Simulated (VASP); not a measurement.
# GaN (P1) in VASP: notebook

The runs below take GaN through single point, with PBE.

All numbers are computed with VASP 6.6.1; they aren't measurements. Logs are shortened: lines on timing, memory, paths and dates and some standing lists are left out, and cuts for length are marked.

**1. The cell of the first run**

The typed cell holds 4 atoms: a = 3.180 Å, b = 3.180 Å, c = 5.166 Å, α = 90.00°, β = 90.00°, γ = 120.00°.

**2. Single point, PBE (atoms moved at random)**

The input, INCAR:

```
SYSTEM = GaN
ALGO = Normal ; EDIFF = 1E-7
ENCUT = 520 ; GGA = PE
ISIF = 2 ; ISMEAR = 0
LASPH = .True. ; LCHARG = .False.
LREAL = .False. ; LWAVE = .False.
NBANDS = 26 ; NELM = 60
PREC = Accurate ; SIGMA = 0.05
```

The input, KPOINTS:

```
k-points
0
Gamma
  12 12 6
  0 0 0
```

The input, POSCAR:

```
GaN
1.0
    3.1799996605      0.0000000000      0.0000000000
   -1.5899998303      2.7539604900      0.0000000000
    0.0000000000      0.0000000000      5.1660000000
Ga N
2 2
Direct
    0.4649240011      0.8116356781     -0.0823531478
    0.5194229845      0.1096625314      0.5911513774
    0.2502931025      0.6759861349      0.3849658000
    0.7653599119      0.4027156556      0.8562359704
```

Potentials or basis: VASP PAW PBE potentials, release 64 (Ga_d, N).

The run is started by

```sh
> cat potpaw_PBE.64/Ga_d/POTCAR potpaw_PBE.64/N/POTCAR > POTCAR
> mpirun -np 1 vasp_std > vasp.out
```

OUTCAR:

```text
SYSTEM = GaN
   EDIFF = 1E-7
   ENCUT = 520
   GGA = PE
   ISIF = 2
   ISMEAR = 0
   LASPH = .True.
   LREAL = .False.
   NELM = 60
   PREC = Accurate

 ion  position               nearest neighbor table
   1  0.465  0.812  0.918-   4 1.66   2 1.90   4 1.96   4 1.99   2 2.87
   2  0.519  0.110  0.591-   3 1.61   4 1.62   1 1.90   1 2.87
   3  0.250  0.676  0.385-   2 1.61
   4  0.765  0.403  0.856-   2 1.62   1 1.66   1 1.96   1 1.99

  LATTYP: Found a hexagonal cell.
 ALAT       =     3.1799996605
 C/A-ratio  =     1.6245284753

  Lattice vectors:

 A1 = (   3.1799996605,   0.0000000000,   0.0000000000)
 A2 = (  -1.5899998303,   2.7539604900,   0.0000000000)
 A3 = (   0.0000000000,   0.0000000000,   5.1660000000)

Analysis of symmetry for initial positions (statically):
=====================================================================
 Subroutine PRICEL returns:
 Original cell was already a primitive cell.

 Routine SETGRP: Setting up the symmetry group for a
 hexagonal supercell.

 Subroutine GETGRP returns: Found  1 space group operations
 (whereof  1 operations were pure point group operations)
 out of a pool of 24 trial point group operations.

The static configuration has the point symmetry C_1 .

Analysis of symmetry for dynamics (positions and initial velocities):
=====================================================================
 Subroutine PRICEL returns:
 Original cell was already a primitive cell.

 Routine SETGRP: Setting up the symmetry group for a
 hexagonal supercell.

 Subroutine GETGRP returns: Found  1 space group operations
 (whereof  1 operations were pure point group operations)
 out of a pool of 24 trial point group operations.

The dynamic configuration has the point symmetry C_1 .

 Subroutine INISYM returns: Found  1 space group operations
 (whereof  1 operations are pure point group operations),
 and found     1 'primitive' translations

----------------------------------------------------------------------------------------

                                     Primitive cell

  volume of cell :      45.2417

  direct lattice vectors                    reciprocal lattice vectors
     3.179999661  0.000000000  0.000000000     0.314465442  0.181556708  0.000000000
    -1.589999830  2.753960490  0.000000000     0.000000000  0.363113416  0.000000000
     0.000000000  0.000000000  5.166000000     0.000000000  0.000000000  0.193573364

  length of vectors
     3.179999661  3.179999661  5.166000000     0.363113416  0.363113416  0.193573364
[... 85 lines left out ...]
   EDIFF  = 0.1E-06   stopping-criterion for ELM
   LREAL  =      F    real-space projection
   EDIFFG = 0.1E-05   stopping-criterion for IOM
   NSW    =      0    number of steps for IOM
   IBRION =     -1    ionic relax: 0-MD 1-quasi-New 2-CG
   NFREE  =      0    steps in history (QN), initial steepest desc. (CG)
   ISIF   =      2    stress and relaxation
   ISYM   =      2    0-nonsym 1-usesym 2-fastsym
   POTIM  = 0.5000    time-step for ionic-motion
   TEBEG  =    0.0;   TEEND  =   0.0 temperature during run
   PSTRESS=    0.0 pullay stress
   NELECT =      36.0000    total number of electrons
   NUPDOWN=      -1.0000    fix difference up-down
   EMIN   =  10.00;   EMAX   =-10.00  energy-range for DOS
   EFERMI =   0.00;   METHOD = LEGACY
   ISMEAR =     0;   SIGMA  =   0.05  broadening in eV -4-tet -1-fermi 0-gaus
   EFERMI_NEDOS =   21; number of points for ismear=-14 and -15
   IALGO  =     38    algorithm
   IMIX   =      4    mixing-type and parameters
     AMIX     =   0.40;   BMIX     =  1.00
     AMIX_MAG =   1.60;   BMIX_MAG =  1.00
  volume/ion in A,a.u.               =      11.31        76.33
  Fermi-wavevector in a.u.,A,eV,Ry     =   1.517036  2.866783 31.312431  2.301399
  Thomas-Fermi vector in A             =   2.626346
   LORBIT       =      0    0 simple, 1 ext, 2 COOP (PROOUT), +10 PAW based schemes
   GGA     = PE    functional components
   LHFCALC =     F    Hartree Fock is set to
   AEXX    =    0.0000 exact exchange contribution
   IVDW    =     0    specifies the selected vdW correction
   LEPSILON=     F    determine dielectric tensor
   LRPA    =     F    only Hartree local field effects (RPA)
 non-spin polarized calculation
 Gauss-broadening in eV      SIGMA  =   0.05
  energy-cutoff  :      520.00
  volume of cell :       45.24
 maximum number of plane-waves:      1236
   NGX = 11   NGY = 11   NGZ = 19

 number of electron      36.0000001 magnetization

 Free energy of the ion-electron system (eV)
  ---------------------------------------------------
  ext. energy  EPLUGINS =         0.00000000
  ---------------------------------------------------
  free energy    TOTEN  =       -14.68038479 eV

  energy without entropy =      -14.68001723  energy(sigma->0) =      -14.68020101

 E-fermi :   6.9967     XC(G=0): -11.6071

 val. band max:        6.9732177049   @ k =   0.0000   0.0833   0.5000
 cond. band min:       7.0024658486   @ k =   0.5000   0.0000   0.3333
 fundamental gap:      0.0292481437
 Fermi energy:         6.9967083579

 k-point     1 :       0.0000    0.0000    0.0000
  band No.  band energies     occupation
      1     -14.4197      2.00000
      2     -11.1890      2.00000
      3     -10.5916      2.00000
      4     -10.5848      2.00000
      5     -10.2742      2.00000
      6     -10.0875      2.00000
[... 685 lines left out ...]
     25      17.3326      0.00000
     26      19.7252      0.00000

 [... further k-points ...]

------------------------ aborting loop because EDIFF is reached ----------------------------------------

  FORCE on cell =-STRESS in cart. coord.  units (eV):
  Direction    XX          YY          ZZ          XY          YZ          ZX
  --------------------------------------------------------------------------------------
  -------------------------------------------------------------------------------------
  Total        4.2488222     25.0093048     28.5189020      0.2686228      1.0274081      6.0822734
  in kB      150.4665498    885.6722168   1009.9600659      9.5129289     36.3843297    215.3958546
  external PRESSURE =     682.0329442 kB  Pullay stress =       0.0000000 kB

 VOLUME and BASIS-vectors are now :
 -----------------------------------------------------------------------------
  energy-cutoff  :      520.00
  volume of cell :       45.24
      direct lattice vectors                 reciprocal lattice vectors
     3.179999661  0.000000000  0.000000000     0.314465442  0.181556708  0.000000000
    -1.589999830  2.753960490  0.000000000     0.000000000  0.363113416  0.000000000
     0.000000000  0.000000000  5.166000000     0.000000000  0.000000000  0.193573364

 POSITION                                       TOTAL-FORCE (eV/Angst)
 -----------------------------------------------------------------------------------
      0.18796      2.23521      4.74056         1.637505    -11.481496     14.840546
      1.47740      0.30201      3.05389        -1.760045      8.007109    -17.282443
     -0.27889      1.86164      1.98873        -0.577187     -5.888133     -4.066059
      1.79353      1.10906      4.42332         0.699727      9.362520      6.507955
 -----------------------------------------------------------------------------------
    total drift:                                0.000517      0.000379      0.000444

  FREE ENERGIE OF THE ION-ELECTRON SYSTEM (eV)
  ---------------------------------------------------
  free  energy   TOTEN  =       -14.6803847916 eV

  energy  without entropy=      -14.6800172256  energy(sigma->0) =      -14.68020101
```

OSZICAR:

```text
N       E                     dE             d eps       ncg     rms          rms(c)
DAV:   1     0.299129683490E+03    0.29913E+03   -0.17863E+04 24654   0.263E+03
DAV:   2     0.180786658758E+02   -0.28105E+03   -0.26508E+03 24720   0.501E+02
DAV:   3    -0.188098483938E+02   -0.36889E+02   -0.36319E+02 26896   0.150E+02
DAV:   4    -0.200955643420E+02   -0.12857E+01   -0.12817E+01 25792   0.300E+01
DAV:   5    -0.201257007562E+02   -0.30136E-01   -0.30121E-01 28226   0.443E+00    0.127E+01
DAV:   6    -0.148771854443E+02    0.52485E+01   -0.21698E+01 34628   0.840E+01    0.525E+00
DAV:   7    -0.148065290593E+02    0.70656E-01   -0.45806E+00 25316   0.161E+01    0.327E+00
DAV:   8    -0.147113319382E+02    0.95197E-01   -0.57637E-01 26388   0.953E+00    0.206E+00
DAV:   9    -0.146827296593E+02    0.28602E-01   -0.13239E-01 30934   0.348E+00    0.564E-01
DAV:  10    -0.146800805073E+02    0.26492E-02   -0.30512E-02 28424   0.197E+00    0.182E-01
DAV:  11    -0.146802495682E+02   -0.16906E-03   -0.34891E-03 24092   0.494E-01    0.101E-01
DAV:  12    -0.146803859545E+02   -0.13639E-03   -0.43413E-04 26168   0.247E-01    0.251E-02
DAV:  13    -0.146803853778E+02    0.57667E-06   -0.13234E-04 28236   0.156E-01    0.156E-02
DAV:  14    -0.146803846260E+02    0.75179E-06   -0.19724E-05 24396   0.630E-02    0.496E-03
DAV:  15    -0.146803848574E+02   -0.23139E-06   -0.42773E-06 24804   0.321E-02    0.377E-03
DAV:  16    -0.146803847916E+02    0.65786E-07   -0.58693E-07 27510   0.116E-02
   1 F= -.14680385E+02 E0= -.14680201E+02  d E =-.367566E-03
```

Wall time 8.8 min (1 thread of Intel Xeon 8259CL, shared host); peak memory 0.49 GiB.

What came out:

* Free energy: -14.6804 eV
* Pressure: 68.2 GPa
* Largest force: 19.128 eV/Å
* Band gap on the k mesh: zero (bands 18 and 19 overlap by 0.14 eV)

Forces on the atoms (eV/Å):
```
Ga    1.638 -11.481  14.841
Ga   -1.760   8.007 -17.282
N    -0.577  -5.888  -4.066
N     0.700   9.363   6.508
```

Stress tensor (GPa, compression positive):
```
 15.05   0.95  21.54
  0.95  88.57   3.64
 21.54   3.64 101.00
```

Caveat: the cell differs from its parent crystal (atoms moved at random); the cell stands under pressure; semilocal functionals underestimate gaps, so a narrow gap can read as zero; forces of over 1 eV/Å act on the atoms, so gaps and moduli don't describe the material at rest.

**3. Single point, PBE**

The input, INCAR:

```
ALGO = Normal
EDIFF = 1E-6
ENCUT = 520
GGA = PE
ISIF = 2
ISMEAR = 0
LASPH = True
LCHARG = False
LREAL = False
LWAVE = False
NBANDS = 26
NELM = 60
PREC = Accurate
SIGMA = 0.05
```

The input, KPOINTS:

```
k-points
0
Gamma
  12 12 6
```

POSCAR is that of step 2.

Potentials or basis: VASP PAW PBE potentials, release 64 (Ga_d, N).

The run is started by

```sh
> cat potpaw_PBE.64/Ga_d/POTCAR potpaw_PBE.64/N/POTCAR > POTCAR
> mpirun -np 1 vasp_std > vasp.out
```

It took 7.8 min on 1 thread of Intel Xeon 8259CL, shared host; peak memory 0.5 GiB.

The run converged. Its results:

```
Free energy            : -14.6804 eV
Pressure               : 68.2 GPa
Largest force          : 19.128 eV/Å
Band gap on the k mesh : zero (bands 18 and 19 overlap by 0.14 eV)
```

Forces in eV/Å, atoms in the order of the input:
```
Ga    1.637 -11.481  14.840
Ga   -1.760   8.007 -17.282
N    -0.577  -5.888  -4.066
N     0.700   9.362   6.508
```

Stress tensor (GPa, compression positive):
```
 15.05   0.95  21.54
  0.95  88.56   3.64
 21.54   3.64 100.99
```

Levels at points of the mesh, in eV from the Fermi level:
```tsv
k point	band 16	band 17	band 18	band 19	band 20	band 21
(0.00, 0.00, 0.00)	-2.89	-1.09	-0.19	0.13	3.01	4.99
(0.50, 0.00, 0.00)	-4.41	-3.96	-0.81	0.16	3.87	4.98
(0.00, 0.50, 0.00)	-5.22	-3.55	-1.15	2.08	3.12	4.93
(0.50, 0.50, 0.00)	-4.18	-3.33	-1.05	0.23	2.34	4.32
(0.00, 0.00, 0.50)	-4.07	-0.62	0.09	0.59	3.87	3.94
(0.50, 0.00, 0.50)	-3.71	-1.94	-0.75	-0.05	1.70	4.33
(0.00, 0.50, 0.50)	-4.07	-2.21	-1.15	0.92	2.10	4.70
(0.50, 0.50, 0.50)	-4.54	-3.02	-1.06	0.84	2.41	4.62
```

Caveat: the cell stands under pressure; semilocal functionals underestimate gaps, so a narrow gap can read as zero; forces of over 1 eV/Å act on the atoms, so gaps and moduli don't describe the material at rest.
